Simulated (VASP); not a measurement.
# CaNiGeH (P1) in VASP: single point with PBE+U

Aim: the single point of CaNiGeH with PBE+U.

Everything below comes from runs of VASP 6.6.1. Logs are shortened: lines on timing, memory, paths and dates and some standing lists are left out, and cuts for length are marked.

### Step 1. The cell of the first run

The typed cell holds 8 atoms: a = 4.104 Å, b = 4.101 Å, c = 7.877 Å, α = 89.12°, β = 92.32°, γ = 88.19°.

### Step 2. Single point, PBE+U

POSCAR reads:

```
CaNiGeH
1.0
    4.1029140000      0.0651070000     -0.0830140000
    0.0651070000      4.1004320000      0.0321290000
   -0.1610000000      0.0623120000      7.8754330000
Ca Ni Ge H
2 2 2 2
Direct
    0.2614720000      0.2491370000      0.1490570000
    0.7520850000      0.2377860000      0.4944530000
    0.7475910000      0.7541610000      0.8501620000
    0.2472480000      0.7551560000      0.4933930000
    0.2376840000      0.2457440000      0.6591940000
    0.7429210000      0.7443760000      0.3400520000
    0.7504020000      0.2555790000      0.9998330000
    0.2334580000      0.7508840000      0.9999050000
```

INCAR.step1 reads:

```
SYSTEM = CaNiGeH
PREC = Accurate
ENCUT = 520
EDIFF = 1E-7
ISMEAR = -1
SIGMA = 0.1
LREAL = .False.
LASPH = .True.
NELM = 150
ALGO = Normal
ISIF = 2
LWAVE = .False.
LCHARG = .True.
LMAXMIX = 4
LDAU = .True.
LDAUTYPE = 1
LDAUL = -1 2 -1 -1
LDAUU = 0 3.56 0 0
LDAUJ = 0 0.41 0 0
LDAUPRINT = 1
GGA = PE
NBANDS = 45
NELECT = 69.0
```

KPOINTS.step1 reads:

```
Automatic mesh
0
Gamma
  5 5 3
  0 0 0
```

INCAR.step2 reads:

```
SYSTEM = CaNiGeH
PREC = Accurate
ENCUT = 520
EDIFF = 1E-7
ISMEAR = -5
SIGMA = 0.1
LREAL = .False.
LASPH = .True.
NELM = 150
ALGO = Normal
ISIF = 2
LWAVE = .False.
LCHARG = .False.
LMAXMIX = 4
LDAU = .True.
LDAUTYPE = 1
LDAUL = -1 2 -1 -1
LDAUU = 0 3.56 0 0
LDAUJ = 0 0.41 0 0
LDAUPRINT = 1
GGA = PE
LORBIT = 10
NBANDS = 45
NEDOS = 2001
ICHARG = 11
NELECT = 69.0
```

KPOINTS.step2 reads:

```
Automatic mesh
0
Gamma
  8 8 5
  0 0 0
```

Potentials or basis: VASP PAW PBE potentials, release 64 (Ca_sv, Ni, Ge_d, H).

Started as:

```
> cat potpaw_PBE.64/Ca_sv/POTCAR potpaw_PBE.64/Ni/POTCAR potpaw_PBE.64/Ge_d/POTCAR potpaw_PBE.64/H/POTCAR > POTCAR
> cp INCAR.step1 INCAR
> cp KPOINTS.step1 KPOINTS
> mpirun -np 1 vasp_std > vasp.out
> cp INCAR.step2 INCAR
> cp KPOINTS.step2 KPOINTS
> mpirun -np 1 vasp_std > vasp.out
```

OUTCAR:

```text
SYSTEM = CaNiGeH
   PREC = Accurate
   ENCUT = 520
   EDIFF = 1E-7
   ISMEAR = -5
   LREAL = .False.
   LASPH = .True.
   NELM = 150
   ISIF = 2
   GGA = PE
   LORBIT = 10
   ICHARG = 11
   NELECT = 69.0

 ion  position               nearest neighbor table
   1  0.261  0.249  0.149-
   2  0.752  0.238  0.494-   5 2.34   6 2.38   6 2.39   5 2.52   4 2.79   4 2.91   4 2.92   4 2.98

   3  0.748  0.754  0.850-
   4  0.247  0.755  0.493-   6 2.36   6 2.41   5 2.42   5 2.45   2 2.79   2 2.91   2 2.92   2 2.98

   5  0.238  0.246  0.659-   2 2.34   4 2.42   4 2.45   2 2.52
   6  0.743  0.744  0.340-   4 2.36   2 2.38   2 2.39   4 2.41
   7  0.750  0.256  1.000-
   8  0.233  0.751  1.000-

  LATTYP: Found a triclinic cell.
 ALAT       =     4.1042701589
 B/A-ratio  =     2.1998365622
 C/A-ratio  =     0.9992214332
 COS(alpha) =     0.0009013420
 COS(beta)  =     0.0315726392
 COS(gamma) =     0.4899384670

  Lattice vectors:

 A1 = (   4.1029140000,   0.0651070000,  -0.0830140000)
 A2 = (   4.2639140000,   0.0027950000,  -7.9584470000)
 A3 = (   0.0651070000,   4.1004320000,   0.0321290000)

Analysis of symmetry for initial positions (statically):
=====================================================================
 Subroutine PRICEL returns:
 Original cell was already a primitive cell.

 Routine SETGRP: Setting up the symmetry group for a
 triclinic supercell.

 Subroutine GETGRP returns: Found  1 space group operations
 (whereof  1 operations were pure point group operations)
 out of a pool of  2 trial point group operations.

The static configuration has the point symmetry C_1 .

Analysis of symmetry for dynamics (positions and initial velocities):
=====================================================================
 Subroutine PRICEL returns:
 Original cell was already a primitive cell.

 Routine SETGRP: Setting up the symmetry group for a
 triclinic supercell.

 Subroutine GETGRP returns: Found  1 space group operations
 (whereof  1 operations were pure point group operations)
 out of a pool of  2 trial point group operations.

The dynamic configuration has the point symmetry C_1 .

 Subroutine INISYM returns: Found  1 space group operations
 (whereof  1 operations are pure point group operations),
 and found     1 'primitive' translations

----------------------------------------------------------------------------------------

                                     Primitive cell

  volume of cell :     132.3970

  direct lattice vectors                    reciprocal lattice vectors
     4.102914000  0.065107000 -0.083014000     0.243892795 -0.003911860  0.005016930
     0.065107000  4.100432000  0.032129000    -0.003911860  0.243954606 -0.002010189
    -0.161000000  0.062312000  7.875433000     0.002586804 -0.001036484  0.127038229

  length of vectors
     4.104270159  4.101074710  7.877324973     0.243975753  0.243994249  0.127068790

  position of ions in fractional coordinates (direct lattice)
     0.261472000  0.249137000  0.149057000
     0.752085000  0.237786000  0.494453000
     0.747591000  0.754161000  0.850162000
[... 141 lines left out ...]
 -0.0025 -0.0047 -0.0062 -0.0329  0.8694

spin component  2

  0.8624  0.0162 -0.0012  0.0035 -0.0025
  0.0162  0.7889 -0.0041 -0.0008 -0.0047
 -0.0012 -0.0041  0.9269  0.0008 -0.0062
  0.0035 -0.0008  0.0008  0.7660 -0.0329
 -0.0025 -0.0047 -0.0062 -0.0329  0.8694

 occupancies and eigenvectors

  o =  0.7562  v =  0.0371 -0.0825 -0.0073 -0.9555 -0.2805  0.0000  0.0000  0.0000  0.0000  0.0000      0.0000  0.0000  0.0000  0.0000  0.0000  0.0000  0.0000  0.0000  0.0000  0.0000
  o =  0.7562  v =  0.0000  0.0000  0.0000  0.0000  0.0000  0.0371 -0.0825 -0.0073 -0.9555 -0.2805      0.0000  0.0000  0.0000  0.0000  0.0000  0.0000  0.0000  0.0000  0.0000  0.0000
  o =  0.7855  v = -0.1998  0.9747  0.0277 -0.0958  0.0128  0.0000  0.0000  0.0000  0.0000  0.0000      0.0000  0.0000  0.0000  0.0000  0.0000  0.0000  0.0000  0.0000  0.0000  0.0000
  o =  0.7855  v =  0.0000  0.0000  0.0000  0.0000  0.0000 -0.1998  0.9747  0.0277 -0.0958  0.0128      0.0000  0.0000  0.0000  0.0000  0.0000  0.0000  0.0000  0.0000  0.0000  0.0000
  o =  0.8644  v =  0.9362  0.1800  0.0594 -0.0645  0.2890  0.0000  0.0000  0.0000  0.0000  0.0000      0.0000  0.0000  0.0000  0.0000  0.0000  0.0000  0.0000  0.0000  0.0000  0.0000
  o =  0.8644  v =  0.0000  0.0000  0.0000  0.0000  0.0000  0.9362  0.1800  0.0594 -0.0645  0.2890      0.0000  0.0000  0.0000  0.0000  0.0000  0.0000  0.0000  0.0000  0.0000  0.0000
  o =  0.8797  v =  0.0000  0.0000  0.0000  0.0000  0.0000  0.2863  0.1002 -0.1091  0.2697 -0.9074      0.0000  0.0000  0.0000  0.0000  0.0000  0.0000  0.0000  0.0000  0.0000  0.0000
  o =  0.8797  v =  0.2863  0.1002 -0.1091  0.2697 -0.9074  0.0000  0.0000  0.0000  0.0000  0.0000      0.0000  0.0000  0.0000  0.0000  0.0000  0.0000  0.0000  0.0000  0.0000  0.0000
  o =  0.9278  v =  0.0000  0.0000  0.0000  0.0000  0.0000 -0.0187 -0.0276  0.9918  0.0292 -0.1195      0.0000  0.0000  0.0000  0.0000  0.0000  0.0000  0.0000  0.0000  0.0000  0.0000
  o =  0.9278  v = -0.0187 -0.0276  0.9918  0.0292 -0.1195  0.0000  0.0000  0.0000  0.0000  0.0000      0.0000  0.0000  0.0000  0.0000  0.0000  0.0000  0.0000  0.0000  0.0000  0.0000

atom =   4  type =  2  l = 2

 onsite density matrix

spin component  1

  0.8841  0.0026  0.0018  0.0014 -0.0010
  0.0026  0.8450  0.0013  0.0018  0.0017
  0.0018  0.0013  0.8851 -0.0036  0.0015
  0.0014  0.0018 -0.0036  0.8365 -0.0007
 -0.0010  0.0017  0.0015 -0.0007  0.8174

spin component  2

  0.8841  0.0026  0.0018  0.0014 -0.0010
  0.0026  0.8450  0.0013  0.0018  0.0017
  0.0018  0.0013  0.8851 -0.0036  0.0015
  0.0014  0.0018 -0.0036  0.8365 -0.0007
 -0.0010  0.0017  0.0015 -0.0007  0.8174

 occupancies and eigenvectors

  o =  0.8172  v = -0.0173  0.0652  0.0192 -0.0367 -0.9969  0.0000  0.0000  0.0000  0.0000  0.0000      0.0000  0.0000  0.0000  0.0000  0.0000  0.0000  0.0000  0.0000  0.0000  0.0000
  o =  0.8172  v =  0.0000  0.0000  0.0000  0.0000  0.0000 -0.0173  0.0652  0.0192 -0.0367 -0.9969      0.0000  0.0000  0.0000  0.0000  0.0000  0.0000  0.0000  0.0000  0.0000  0.0000
  o =  0.8358  v =  0.0215  0.1914 -0.0784 -0.9770  0.0465  0.0000  0.0000  0.0000  0.0000  0.0000      0.0000  0.0000  0.0000  0.0000  0.0000  0.0000  0.0000  0.0000  0.0000  0.0000
  o =  0.8358  v =  0.0000  0.0000  0.0000  0.0000  0.0000  0.0215  0.1914 -0.0784 -0.9770  0.0465      0.0000  0.0000  0.0000  0.0000  0.0000  0.0000  0.0000  0.0000  0.0000  0.0000
  o =  0.8452  v =  0.0000  0.0000  0.0000  0.0000  0.0000 -0.0697  0.9768 -0.0143  0.1937  0.0577      0.0000  0.0000  0.0000  0.0000  0.0000  0.0000  0.0000  0.0000  0.0000  0.0000
  o =  0.8452  v = -0.0697  0.9768 -0.0143  0.1937  0.0577  0.0000  0.0000  0.0000  0.0000  0.0000      0.0000  0.0000  0.0000  0.0000  0.0000  0.0000  0.0000  0.0000  0.0000  0.0000
  o =  0.8830  v =  0.0000  0.0000  0.0000  0.0000  0.0000  0.8068  0.0365 -0.5849  0.0706 -0.0255      0.0000  0.0000  0.0000  0.0000  0.0000  0.0000  0.0000  0.0000  0.0000  0.0000
  o =  0.8830  v =  0.8068  0.0365 -0.5849  0.0706 -0.0255  0.0000  0.0000  0.0000  0.0000  0.0000      0.0000  0.0000  0.0000  0.0000  0.0000  0.0000  0.0000  0.0000  0.0000  0.0000
  o =  0.8867  v = -0.5860 -0.0608 -0.8070  0.0394 -0.0108  0.0000  0.0000  0.0000  0.0000  0.0000      0.0000  0.0000  0.0000  0.0000  0.0000  0.0000  0.0000  0.0000  0.0000  0.0000
  o =  0.8867  v =  0.0000  0.0000  0.0000  0.0000  0.0000 -0.5860 -0.0608 -0.8070  0.0394 -0.0108      0.0000  0.0000  0.0000  0.0000  0.0000  0.0000  0.0000  0.0000  0.0000  0.0000

 number of electron      69.0000005 magnetization

 Free energy of the ion-electron system (eV)
  ---------------------------------------------------
  ext. energy  EPLUGINS =         0.00000000
  ---------------------------------------------------
  free energy    TOTEN  =       -25.71968733 eV

  energy without entropy =      -25.71968733  energy(sigma->0) =      -25.71968733

 E-fermi :   3.5975     XC(G=0):  -9.9525

 val. band max:        3.6312192292   @ k =   0.0000  -0.0000   0.4000
 cond. band min:       3.5728769349   @ k =   0.1250  -0.2500   0.4000
 fundamental gap:     -0.0583422943
 Fermi energy:         3.5974890850

 k-point     1 :       0.0000    0.0000    0.0000
  band No.  band energies     occupation
      1     -36.3234      2.00000
      2     -35.9258      2.00000
      3     -21.0245      2.00000
      4     -20.9653      2.00000
      5     -20.8600      2.00000
      6     -20.7846      2.00000
[... 1141 lines left out ...]
     44       8.7428      0.00000
     45       9.0686      0.00000

 [... further k-points ...]

------------------------ aborting loop because EDIFF is reached ----------------------------------------

  FORCE on cell =-STRESS in cart. coord.  units (eV):
  Direction    XX          YY          ZZ          XY          YZ          ZX
  --------------------------------------------------------------------------------------
  -------------------------------------------------------------------------------------
  Total       -0.3659782     -0.7346686     -2.9297890      0.1629214      0.5161927      2.3290932
  in kB       -4.4288157     -8.8904528    -35.4542886      1.9715621      6.2466085     28.1850808
  external PRESSURE =     -16.2578524 kB  Pullay stress =       0.0000000 kB

 VOLUME and BASIS-vectors are now :
 -----------------------------------------------------------------------------
  energy-cutoff  :      520.00
  volume of cell :      132.40
      direct lattice vectors                 reciprocal lattice vectors
     4.102914000  0.065107000 -0.083014000     0.243892795 -0.003911860  0.005016930
     0.065107000  4.100432000  0.032129000    -0.003911860  0.243954606 -0.002010189
    -0.161000000  0.062312000  7.875433000     0.002586804 -0.001036484  0.127038229

 POSITION                                       TOTAL-FORCE (eV/Angst)
 -----------------------------------------------------------------------------------
      1.06502      1.04788      1.16019        -0.321496      0.010289     -1.110112
      3.02161      1.05480      3.83924        -1.530817     -0.041795      1.109977
      2.97953      3.19403      6.65756         0.366793      0.006957      0.552588
      0.98417      3.14331      3.88942         0.223879     -0.233961      0.526868
      0.88507      1.06421      5.17960         1.640985      0.213528      4.267881
      3.04186      3.12182      2.64030        -0.039719     -0.029415     -3.808150
      2.93450      1.15914      7.82004        -0.076200      0.043822     -0.784272
      0.84576      3.15645      7.87943        -0.263426      0.030576     -0.754779
 -----------------------------------------------------------------------------------
    total drift:                                0.005857      0.000528     -0.018406

  FREE ENERGIE OF THE ION-ELECTRON SYSTEM (eV)
  ---------------------------------------------------
  free  energy   TOTEN  =       -25.7196873297 eV

  energy  without entropy=      -25.7196873297  energy(sigma->0) =      -25.71968733

 total charge

# of ion       s       p       d       tot
------------------------------------------
    1        2.030   5.844   0.196   8.070
    2        2.105   5.899   0.544   8.548
    3        0.215   0.123   8.389   8.727
    4        0.484   0.404   8.517   9.404
    5        1.259   0.973  10.015  12.247
    6        1.232   1.200  10.014  12.446
    7        0.432   0.003   0.000   0.434
    8        0.451   0.002   0.000   0.454
--------------------------------------------------
tot          8.208  14.448  37.675  60.332
```

Run time: 9.2 min. Hardware: 1 thread of Intel Xeon 6975P-C (Granite Rapids), shared host; peak memory 0.89 GiB.

What came out:

```
Valence electrons inside the program's atomic spheres : Ca 8.07, 8.55; Ni 8.73, 9.40; Ge 12.25, 12.45; H 0.43, 0.45
```

Eigenvalues of the final occupation matrices:
```csv
site,spin,trace,eigenvalues
site 3 d,1,4.21,0.76 0.79 0.86 0.88 0.93
site 3 d,2,4.21,0.76 0.79 0.86 0.88 0.93
site 4 d,1,4.27,0.82 0.84 0.85 0.88 0.89
site 4 d,2,4.27,0.82 0.84 0.85 0.88 0.89
```

Caveat: the cell carries a net charge on a neutralising background, which shifts energy and pressure; the cell is charged against a uniform background, so pressure and absolute levels hang on convention; U without spin polarisation on a metal has little footing; the U is typed as a test and isn't derived for this compound.
